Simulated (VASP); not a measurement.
Wanted: the native input for a VASP 6.6.1 run.

```
Task                   : electric field gradients
Functional             : PBE
Potentials or basis    : VASP PAW PBE potentials, release 64 (Fe)
Cutoff                 : 520 eV
k mesh                 : 17 × 17 × 10
Occupations            : fermi-dirac, width 0.08 eV
Spin                   : no spin polarisation
Dipole correction      : no
Further INCAR settings : ALGO = Normal; EDIFF = 1e-08; NBANDS = 15
```

The structure of Fe lies in POSCAR:

```
Fe
1.0
    2.4422445470      0.0000000000      0.0000000000
   -1.2211222735      2.1150458200      0.0000000000
    0.0000000000      0.0000000000      3.8546984657
Fe
2
Direct
    0.3333333333      0.6666666667      0.2500000000
    0.6666666667      0.3333333333      0.7500000000
```

This cell differs from its parent crystal: volume scaled by 1.01.

One way to write it, as run:

INCAR

```
SYSTEM = Fe
PREC = Accurate
ENCUT = 520
EDIFF = 1E-8
ISMEAR = -1
SIGMA = 0.08
LREAL = .FALSE.
LASPH = .TRUE.
NELM = 80
ALGO = Normal
ISIF = 2
LWAVE = .FALSE.
LCHARG = .FALSE.
GGA = PE
LEFG = .TRUE.
NBANDS = 15
```

KPOINTS

```
Automatic mesh
0
G
  17 17 10
  0 0 0
```

Potentials or basis: VASP PAW PBE potentials, release 64 (Fe).

Launch:

```sh
$ cat potpaw_PBE.64/Fe/POTCAR > POTCAR
$ mpirun -np 1 vasp_std > vasp.out
```

It gave:

```yaml
Pressure: 6.9 GPa
Band_gap_on_the_k_mesh: zero (band 8 reaches 8.04 eV, above the bottom of band 9 at 6.16 eV)
```

Caveat: without QUAD_EFG the Cq values of the log hold for a quadrupole moment of 1 mb, not for the nuclei; the run has no spin polarisation.

It took 39 s on 1 thread of AMD EPYC 7R13 Processor (Zen 3) (shared host), peak memory 0.13 GiB.
